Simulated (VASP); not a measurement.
The system is Sn2H3Br.

```
Sn H Br
1.0
     6.00576    0.00000    0.00000
    -3.00288    5.20114    0.00000
     0.00000    0.00000    3.53025
Sn H Br
2 3 1
Direct
  0.33333 0.66667 0.50000
  0.66667 0.33333 0.50000
  0.00000 0.50000 0.00000
  0.50000 0.00000 0.00000
  0.50000 0.50000 0.00000
  0.00000 0.00000 0.50000
```

The cell was generated, and may not be a known phase.

```yaml
Program: VASP 6.6.1
Task: relaxation of cell and atoms
Functional: PBE
Potentials_or_basis: VASP PAW PBE potentials, release 64 (Sn_d, H, Br)
Cutoff: 500 eV
k_mesh: 3 × 3 × 3
Occupations: gaussian, width 0.15 eV
Spin: no spin polarisation
```

At the start: pressure -5.3 GPa; volume 18.38 Å³/atom.

Problem. How do energy, volume and symmetry change on relaxing?

Solution. Over 5 steps the energy falls by 44.7 meV/atom and the volume is 16.02 Å³/atom (-12.8 %); space group P6/mmm (No. 191, to 0.1 Å) before and after.

Step by step:
```
step  energy change (eV)  largest force (eV/Å)  pressure (GPa)  volume (Å³)
   1              0.0000                0.0000           -5.26       110.27
   2             -0.2331                0.0000           -2.24       100.91
   3             -0.2645                0.0000           -0.34        96.88
   4             -0.2647                0.0000           -0.14        96.51
   5             -0.2682                0.0000            0.00        96.11
```

Final structure:
```
CELL_PARAMETERS angstrom
5.75515 0.00000 0.00000
-2.87758 4.98411 0.00000
0.00000 0.00000 3.35075
ATOMIC_POSITIONS crystal
Sn 0.33333 0.66667 0.50000
Sn 0.66667 0.33333 0.50000
H 0.00000 0.50000 0.00000
H 0.50000 0.00000 0.00000
H 0.50000 0.50000 0.00000
Br 0.00000 0.00000 0.50000
```

Caveat: the k points lie up to 0.63 Å⁻¹ apart in the final cell, too coarse for converged energies and pressures of a metal.

Run time: the PBE cell relaxation behind this (6 atoms in its input) needed 2.6 min (wall time) on one MPI rank of Intel Xeon (Emerald Rapids). The command was `mpirun -np 1 vasp_std > vasp.out`. The host was shared with other jobs, which can slow a run.
